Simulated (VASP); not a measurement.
# KF (Fmmm) in VASP: further runs, part 2 of 2

VASP 6.6.1.

**4. Single point, PBE (normal strain along x -0.0350, normal strain along z +0.0750)**

The input, INCAR:

```
PREC     = Accurate       # precision mode
ENCUT    = 520            # plane-wave cutoff, eV
EDIFF    = 1E-7           # SCF threshold, eV
ISMEAR   = 0              # smearing method
SIGMA    = 0.05           # smearing width, eV
LREAL    = False          # projectors in reciprocal space
LASPH    = True           # aspherical terms in the spheres
NELM     = 80             # most SCF steps
ALGO     = Normal         # electronic algorithm
ISIF     = 2              # what is computed and relaxed
LWAVE    = False          # write WAVECAR
LCHARG   = False          # write CHGCAR
GGA      = PE             # functional
NBANDS   = 15             # bands
```

The input, KPOINTS:

```
Automatic mesh
0
Gamma
  8 8 8
```

The input, POSCAR:

```
KF
1.0
    0.0000000000      2.7105354767      2.9138256375
    2.6156667350      0.0000000000      2.9138256375
    2.6156667350      2.7105354767      0.0000000000
K F
1 1
Direct
    0.0000000000      0.0000000000      0.0000000000
    0.5000000000      0.5000000000      0.5000000000
```

Potentials or basis: VASP PAW PBE potentials, release 64 (K_sv, F).

The run is started by

```bash
$ cat potpaw_PBE.64/K_sv/POTCAR potpaw_PBE.64/F/POTCAR > POTCAR
$ mpirun -np 1 vasp_std > vasp.out
```

OUTCAR:

```text
PREC = Accurate
   ENCUT = 520
   EDIFF = 1E-7
   ISMEAR = 0
   LREAL = False
   LASPH = True
   NELM = 80
   ISIF = 2
   GGA = PE

 ion  position               nearest neighbor table
   1  0.000  0.000  0.000-   2 2.62   2 2.62   2 2.71   2 2.71
   2  0.500  0.500  0.500-   1 2.62   1 2.62   1 2.71   1 2.71

  LATTYP: Found a face centered orthorhombic cell.
 ALAT       =     5.2313334700
 B/A-ratio  =     1.0362694301
 C/A-ratio  =     1.1139896373

  Lattice vectors:

 A1 = (   0.0000000000,   2.7105354767,   2.9138256375)
 A2 = (   2.6156667350,   0.0000000000,   2.9138256375)
 A3 = (   2.6156667350,   2.7105354767,   0.0000000000)

Analysis of symmetry for initial positions (statically):
=====================================================================
 Subroutine PRICEL returns:
 Original cell was already a primitive cell.

 Routine SETGRP: Setting up the symmetry group for a
 face centered orthorhombic supercell.

 Subroutine GETGRP returns: Found  8 space group operations
 (whereof  8 operations were pure point group operations)
 out of a pool of  8 trial point group operations.

The static configuration has the point symmetry D_2h.

Analysis of symmetry for dynamics (positions and initial velocities):
=====================================================================
 Subroutine PRICEL returns:
 Original cell was already a primitive cell.

 Routine SETGRP: Setting up the symmetry group for a
 face centered orthorhombic supercell.

 Subroutine GETGRP returns: Found  8 space group operations
 (whereof  8 operations were pure point group operations)
 out of a pool of  8 trial point group operations.

The dynamic configuration has the point symmetry D_2h.

 Subroutine INISYM returns: Found  8 space group operations
 (whereof  8 operations are pure point group operations),
 and found     1 'primitive' translations

----------------------------------------------------------------------------------------

                                     Primitive cell

  volume of cell :      41.3172

  direct lattice vectors                    reciprocal lattice vectors
     0.000000000  2.710535477  2.913825638    -0.191155851  0.184465396  0.171595717
     2.615666735  0.000000000  2.913825638     0.191155851 -0.184465396  0.171595717
     2.615666735  2.710535477  0.000000000     0.191155851  0.184465396 -0.171595717

  length of vectors
     3.979620889  3.915621574  3.766791080     0.316248528  0.316248528  0.316248528

  position of ions in fractional coordinates (direct lattice)
     0.000000000  0.000000000  0.000000000
     0.500000000  0.500000000  0.500000000

  ion indices of the primitive-cell ions
   primitive index   ion index
                 1           1
                 2           2

----------------------------------------------------------------------------------------

 KPOINTS: Automatic mesh

Automatic generation of k-mesh.
 Grid dimensions read from file:
 generate k-points for:    8    8    8

 Generating k-lattice:

  Cartesian coordinates                     Fractional coordinates (reciprocal lattice)
[... 41 lines left out ...]
 [... further k-points ...]
   k-points           NKPTS =     95   k-points in BZ     NKDIM =     95   number of bands    NBANDS=     15
   number of dos      NEDOS =    301   number of ions     NIONS =      2
   total plane-waves  NPLWV =  25200
   dimension x,y,z NGX =    30 NGY =   30 NGZ =   28
   dimension x,y,z NGXF=    60 NGYF=   60 NGZF=   56
   ions per type =               1   1
   NGX,Y,Z   is equivalent  to a cutoff of  12.53, 12.74, 12.36 a.u.
   NGXF,Y,Z  is equivalent  to a cutoff of  25.06, 25.47, 24.72 a.u.
 SYSTEM =  unknown system
   PREC   = accura    normal or accurate (medium, high low for compatibility)
   ISTART =      0    job   : 0-new  1-cont  2-samecut
   ICHARG =      2    charge: 1-file 2-atom 10-const
   ISPIN  =      1    spin polarized calculation?
   LNONCOLLINEAR =      F non collinear calculations
   LSORBIT =      F    spin-orbit coupling
   LASPH  =      T    aspherical Exc in radial PAW
   ENCUT  =  520.0 eV  38.22 Ry    6.18 a.u.   7.40  7.28  7.00*2*pi/ulx,y,z
   NELM   =     80;   NELMIN=  2; NELMDL= -5     # of ELM steps
   EDIFF  = 0.1E-06   stopping-criterion for ELM
   LREAL  =      F    real-space projection
   EDIFFG = 0.1E-05   stopping-criterion for IOM
   NSW    =      0    number of steps for IOM
   IBRION =     -1    ionic relax: 0-MD 1-quasi-New 2-CG
   NFREE  =      0    steps in history (QN), initial steepest desc. (CG)
   ISIF   =      2    stress and relaxation
   ISYM   =      2    0-nonsym 1-usesym 2-fastsym
   POTIM  = 0.5000    time-step for ionic-motion
   TEBEG  =    0.0;   TEEND  =   0.0 temperature during run
   PSTRESS=    0.0 pullay stress
   NELECT =      16.0000    total number of electrons
   NUPDOWN=      -1.0000    fix difference up-down
   EMIN   =  10.00;   EMAX   =-10.00  energy-range for DOS
   EFERMI =   0.00;   METHOD = LEGACY
   ISMEAR =     0;   SIGMA  =   0.05  broadening in eV -4-tet -1-fermi 0-gaus
   EFERMI_NEDOS =   21; number of points for ismear=-14 and -15
   IALGO  =     38    algorithm
   IMIX   =      4    mixing-type and parameters
     AMIX     =   0.40;   BMIX     =  1.00
     AMIX_MAG =   1.60;   BMIX_MAG =  1.00
  volume/ion in A,a.u.               =      20.66       139.41
  Fermi-wavevector in a.u.,A,eV,Ry     =   1.193267  2.254949 19.373163  1.423887
  Thomas-Fermi vector in A             =   2.329286
   LORBIT       =      0    0 simple, 1 ext, 2 COOP (PROOUT), +10 PAW based schemes
   GGA     = PE    functional components
   LHFCALC =     F    Hartree Fock is set to
   AEXX    =    0.0000 exact exchange contribution
   IVDW    =     0    specifies the selected vdW correction
   LEPSILON=     F    determine dielectric tensor
   LRPA    =     F    only Hartree local field effects (RPA)
 non-spin polarized calculation
 Gauss-broadening in eV      SIGMA  =   0.05
  energy-cutoff  :      520.00
  volume of cell :       41.32
 maximum number of plane-waves:      1128
 NGX is ok and might be reduce to    30

 number of electron      15.9999996 magnetization

 Free energy of the ion-electron system (eV)
  ---------------------------------------------------
  ext. energy  EPLUGINS =         0.00000000
  ---------------------------------------------------
  free energy    TOTEN  =        -8.26867089 eV

  energy without entropy =       -8.26867089  energy(sigma->0) =       -8.26867089

 E-fermi :  -2.7211     XC(G=0):  -8.0372

 val. band max:       -2.9485992282   @ k =   0.0000   0.0000   0.0000
 cond. band min:       2.7293553068   @ k =   0.0000   0.0000   0.0000
 fundamental gap:      5.6779545350
 Fermi energy:        -2.7211062917

 k-point     1 :       0.0000    0.0000    0.0000
  band No.  band energies     occupation
      1     -29.3420      2.00000
      2     -21.6300      2.00000
      3     -12.6825      2.00000
      4     -12.6309      2.00000
      5     -12.6286      2.00000
      6      -3.0571      2.00000
      7      -3.0029      2.00000
      8      -2.9486      2.00000
      9       2.7294      0.00000
     10       7.1731      0.00000
     11       7.5707      0.00000
     12       7.7443      0.00000
     13       8.6535      0.00000
     14       9.4870      0.00000
[... 401 lines left out ...]
      2     -21.6745      2.00000
      3     -12.8286      2.00000
      4     -12.7267      2.00000
      5     -12.6673      2.00000
      6      -3.5492      2.00000
      7      -3.2357      2.00000
      8      -3.1809      2.00000
      9       5.1141      0.00000
     10       6.4792      0.00000
     11       8.4592      0.00000
     12       8.8089      0.00000
     13       9.9421      0.00000
     14      10.2756      0.00000
     15      13.5460      0.00000

 [... further k-points ...]

------------------------ aborting loop because EDIFF is reached ----------------------------------------

  FORCE on cell =-STRESS in cart. coord.  units (eV):
  Direction    XX          YY          ZZ          XY          YZ          ZX
  --------------------------------------------------------------------------------------
  -------------------------------------------------------------------------------------
  Total        0.4047718     -0.0906802     -0.6121653      0.0000000      0.0000000      0.0000000
  in kB       15.6960270     -3.5163495    -23.7382253      0.0000000      0.0000000      0.0000000
  external PRESSURE =      -3.8528492 kB  Pullay stress =       0.0000000 kB

 VOLUME and BASIS-vectors are now :
 -----------------------------------------------------------------------------
  energy-cutoff  :      520.00
  volume of cell :       41.32
      direct lattice vectors                 reciprocal lattice vectors
     0.000000000  2.710535477  2.913825638    -0.191155851  0.184465396  0.171595717
     2.615666735  0.000000000  2.913825638     0.191155851 -0.184465396  0.171595717
     2.615666735  2.710535477  0.000000000     0.191155851  0.184465396 -0.171595717

 POSITION                                       TOTAL-FORCE (eV/Angst)
 -----------------------------------------------------------------------------------
      0.00000      0.00000      0.00000         0.000000      0.000000     -0.000000
      2.61567      2.71054      2.91383        -0.000000     -0.000000      0.000000
 -----------------------------------------------------------------------------------
    total drift:                                0.000000      0.000000      0.000000

  FREE ENERGIE OF THE ION-ELECTRON SYSTEM (eV)
  ---------------------------------------------------
  free  energy   TOTEN  =        -8.2686708897 eV

  energy  without entropy=       -8.2686708897  energy(sigma->0) =       -8.26867089
```

Wall time 78 s (1 thread of Oxide Virtual Turin-like, shared host); peak memory 0.17 GiB.

Results:

```
Free energy            : -8.2687 eV
Pressure               : -0.4 GPa
Band gap on the k mesh : 5.68 eV
```

Stress tensor (GPa, compression positive):
```
 1.57  0.00  0.00
 0.00 -0.35  0.00
 0.00  0.00 -2.37
```

Caveat: the cell differs from its parent crystal (normal strain along x -0.0350, normal strain along z +0.0750). A k mesh can miss the band edges.

**5. Single point, PBE (normal strain along x -0.0700, normal strain along z +0.1125)**

The input, INCAR:

```
PREC = Accurate
ENCUT = 520
EDIFF = 1E-6
ISMEAR = 0
SIGMA = 0.05
LREAL = F
LASPH = T
NELM = 60
ALGO = Normal
ISIF = 2
LWAVE = F
LCHARG = F
GGA = PE
NBANDS = 15
```

The input, KPOINTS:

```
regular mesh
0
Gamma
  8 8 8
```

The input, POSCAR:

```
KF
1.0
    0.0000000000      2.7105354767      3.0154707178
    2.5207979933      0.0000000000      3.0154707178
    2.5207979933      2.7105354767      0.0000000000
K F
1 1
Direct
    0.0000000000      0.0000000000      0.0000000000
    0.5000000000      0.5000000000      0.5000000000
```

The run is started by

```bash
$ cat potpaw_PBE.64/K_sv/POTCAR potpaw_PBE.64/F/POTCAR > POTCAR
$ mpirun -np 1 vasp_std > vasp.out
```

Run time: 86 s. Hardware: 1 thread of Oxide Virtual Turin-like, shared host; peak memory 0.16 GiB.

The run converged. Its results:

```yaml
Free_energy: -8.2169 eV
Pressure: 0.7 GPa
Band_gap_on_the_k_mesh: 5.57 eV
```

Stress tensor (GPa, compression positive):
```
 4.88  0.00  0.00
 0.00 -0.08  0.00
 0.00  0.00 -2.58
```

Levels at points of the mesh, in eV from the valence-band top:
| k point | band 5 | band 6 | band 7 | band 8 | band 9 | band 10 | band 11 | band 12 |
| --- | --- | --- | --- | --- | --- | --- | --- | --- |
| (0.00, 0.00, 0.00) | -9.67 | -0.21 | -0.14 | 0.00 | 5.57 | 9.95 | 10.56 | 10.90 |
| (0.50, 0.00, 0.00) | -9.61 | -0.87 | -0.48 | -0.44 | 8.55 | 9.87 | 11.31 | 12.15 |
| (0.50, 0.50, 0.00) | -9.76 | -0.51 | -0.19 | -0.04 | 8.38 | 9.82 | 10.18 | 13.22 |
| (0.50, 0.00, 0.50) | -9.85 | -0.35 | -0.27 | -0.05 | 8.13 | 9.71 | 11.15 | 12.89 |
| (0.00, 0.50, 0.50) | -9.92 | -0.29 | -0.22 | -0.15 | 7.78 | 9.98 | 11.84 | 13.10 |

Caveat: the cell differs from its parent crystal (normal strain along x -0.0700, normal strain along z +0.1125); the stress differs along the axes, from -3 to 5 GPa. A k mesh can miss the band edges.

**6. Single point, PBE (normal strain along x -0.0525, normal strain along z +0.1125)**

The input, INCAR:

```
SYSTEM = KF
ALGO = Normal
EDIFF = 1E-6
ENCUT = 520
GGA = PE
ISIF = 2
ISMEAR = 0
LASPH = .TRUE.
LCHARG = .FALSE.
LREAL = .FALSE.
LWAVE = .FALSE.
NBANDS = 15
NELM = 100
PREC = Accurate
SIGMA = 0.05
```

The input, KPOINTS:

```
k-points
0
G
  8 8 8
  0 0 0
```

The input, POSCAR:

```
KF
1.0
    0.0000000000      2.7105354767      3.0154707178
    2.5682323642      0.0000000000      3.0154707178
    2.5682323642      2.7105354767      0.0000000000
K F
1 1
Direct
    0.0000000000      0.0000000000      0.0000000000
    0.5000000000      0.5000000000      0.5000000000
```

Potentials or basis: VASP PAW PBE potentials, release 64 (K_sv, F).

The run is started by

```bash
$ cat potpaw_PBE.64/K_sv/POTCAR potpaw_PBE.64/F/POTCAR > POTCAR
$ mpirun -np 1 vasp_std > vasp.out
```

It took 1.7 min on 1 thread of Oxide Virtual Turin-like, shared host; peak memory 0.17 GiB.

It converged, with:

```yaml
Free_energy: -8.2361 eV
Pressure: -0.1 GPa
Band_gap_on_the_k_mesh: 5.54 eV
```

Stress tensor (GPa, compression positive):
```
 2.78  0.00  0.00
 0.00 -0.40  0.00
 0.00  0.00 -2.75
```

Levels at points of the mesh, in eV from the valence-band top:
| k point | band 6 | band 7 | band 8 | band 9 | band 10 | band 11 |
| --- | --- | --- | --- | --- | --- | --- |
| (0.00, 0.00, 0.00) | -0.16 | -0.09 | 0.00 | 5.54 | 9.95 | 10.54 |
| (0.50, 0.00, 0.00) | -0.81 | -0.41 | -0.38 | 8.52 | 9.78 | 11.28 |
| (0.50, 0.50, 0.00) | -0.46 | -0.14 | -0.04 | 8.35 | 9.74 | 10.14 |
| (0.50, 0.00, 0.50) | -0.31 | -0.23 | -0.06 | 8.09 | 9.68 | 11.12 |
| (0.00, 0.50, 0.50) | -0.24 | -0.18 | -0.17 | 7.83 | 9.86 | 11.63 |

Caveat: the cell differs from its parent crystal (normal strain along x -0.0525, normal strain along z +0.1125); the stress differs along the axes, from -3 to 3 GPa. A k mesh can miss the band edges.

**7. Single point, PBE (normal strain along x -0.0700, normal strain along z +0.1500)**

The input, INCAR:

```
ALGO = Normal
EDIFF = 1E-7
ENCUT = 520
GGA = PE
ISIF = 2
ISMEAR = 0
LASPH = T
LCHARG = T
LELF = T
LREAL = F
LVHAR = T
LWAVE = F
NBANDS = 15
NELM = 100
PREC = Accurate
SIGMA = 0.05
```

The input, KPOINTS:

```
k-points
0
Gamma
  8 8 8
```

The input, POSCAR:

```
KF
1.0
    0.0000000000      2.7105354767      3.1171157982
    2.5207979933      0.0000000000      3.1171157982
    2.5207979933      2.7105354767      0.0000000000
K F
1 1
Direct
    0.0000000000      0.0000000000      0.0000000000
    0.5000000000      0.5000000000      0.5000000000
```

The run is started by

```bash
$ cat potpaw_PBE.64/K_sv/POTCAR potpaw_PBE.64/F/POTCAR > POTCAR
$ mpirun -np 1 vasp_std > vasp.out
```

Wall time 99 s (1 thread of Oxide Virtual Turin-like, shared host); peak memory 0.17 GiB.

The run converged. Its results:

- Free energy: -8.1948 eV
- Pressure: 0.4 GPa
- Band gap on the k mesh: 5.40 eV

Stress tensor (GPa, compression positive):
```
 4.36  0.00  0.00
 0.00 -0.36  0.00
 0.00  0.00 -2.82
```

Levels at points of the mesh, in eV from the valence-band top:
```csv
k point,band 6,band 7,band 8,band 9,band 10,band 11
"(0.00, 0.00, 0.00)",-0.21,-0.14,0.00,5.40,9.80,10.58
"(0.50, 0.00, 0.00)",-0.85,-0.47,-0.43,8.40,9.63,11.18
"(0.50, 0.50, 0.00)",-0.52,-0.18,-0.04,8.42,9.68,9.74
"(0.50, 0.00, 0.50)",-0.35,-0.27,-0.06,8.12,9.55,11.00
"(0.00, 0.50, 0.50)",-0.30,-0.23,-0.14,7.75,9.86,11.69
```

Caveat: the cell differs from its parent crystal (normal strain along x -0.0700, normal strain along z +0.1500); the stress differs along the axes, from -3 to 4 GPa.

**8. Overview**

```tsv
cell	gap on the mesh (eV)	pressure (GPa)
a = 3.906, b = 3.873, c = 3.800 Å, angles 61.2, 60.3, 58.5°, 2 atoms	5.81	-0.4
a = 3.762, b = 3.901, c = 3.970 Å, angles 57.1, 60.5, 62.4°, 2 atoms	5.71	-0.2
a = 3.980, b = 3.916, c = 3.767 Å, angles 62.4, 60.7, 57.0°, 2 atoms	5.68	-0.4
a = 4.055, b = 3.930, c = 3.702 Å, angles 64.1, 60.7, 55.2°, 2 atoms	5.57	0.7
a = 4.055, b = 3.961, c = 3.734 Å, angles 63.5, 61.0, 55.5°, 2 atoms	5.54	-0.1
a = 4.131, b = 4.009, c = 3.702 Å, angles 64.6, 61.3, 54.1°, 2 atoms	5.40	0.4
```

Alike in all rows: task single point; level PBE; potentials or basis VASP PAW PBE potentials, release 64 (K_sv, F); no spin polarisation; k mesh 8 × 8 × 8; cutoff (eV) 520; smearing gaussian 0.05 eV.

Caveats: the stress differs along the axes, from -3 to 5 GPa (at least some runs); the stress differs along the axes, from -3 to 3 GPa (at least some runs); the stress differs along the axes, from -3 to 4 GPa (at least some runs).

Absolute energies hang on the potentials; compare differences alone.
